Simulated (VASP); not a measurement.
Crystal: Zr4O.

```
Zr O
1.0
     4.15281    0.00000    0.00000
     0.00000    4.15281    0.00000
     0.00000    0.00000    4.15281
Zr O
4 1
Direct
  0.50000 0.50000 0.50000
  0.00000 0.50000 0.50000
  0.50000 0.00000 0.50000
  0.50000 0.50000 0.00000
  0.00000 0.00000 0.00000
```

The cell was generated, and may not be a known phase.

```yaml
Program: VASP 6.6.1
Task: relaxation of cell and atoms
Functional: PBE
Potentials_or_basis: VASP PAW PBE potentials, release 64 (Zr_sv, O_h)
Cutoff: 1340 eV
k_mesh: 4 × 4 × 4
Occupations: gaussian, width 0.1 eV
Spin: no spin polarisation
```

At the start: pressure 116.3 GPa; volume 14.32 Å³/atom.

Question: How do energy, volume and symmetry change on relaxing?

Answer: Over 4 steps the energy falls by 2561.7 meV/atom and the volume is 26.91 Å³/atom (+87.9 %); space group Pm-3m (No. 221, to 0.1 Å) before and after.

The path:
```tsv
step	energy change (eV)	largest force (eV/Å)	pressure (GPa)	volume (Å³)
1	0.0000	0.0000	116.30	71.62
2	-6.6207	0.0000	-12.28	242.48
3	-12.8036	0.0000	-0.80	136.11
4	-12.8083	0.0000	-0.18	134.54
```

Final structure:
```
Zr O
1.0
     5.12410    0.00000    0.00000
     0.00000    5.12410    0.00000
     0.00000    0.00000    5.12410
Zr O
4 1
Cartesian
  2.5620 2.5620 2.5620
  0.0000 2.5620 2.5620
  2.5620 0.0000 2.5620
  2.5620 2.5620 0.0000
  0.0000 0.0000 0.0000
```

Caveat: the k points lie up to 0.31 Å⁻¹ apart in the final cell, too coarse for converged energies and pressures of a metal; the volume moved by over 15 % at a fixed basis, so the end points are rough.

The PBE cell relaxation behind this (5 atoms in its input) took 12 min of wall time on one MPI rank of AMD EPYC 7R13 (Zen 3). The command was `mpirun -np 1 vasp_std > vasp.out`. The host was shared with other jobs, which can slow a run.
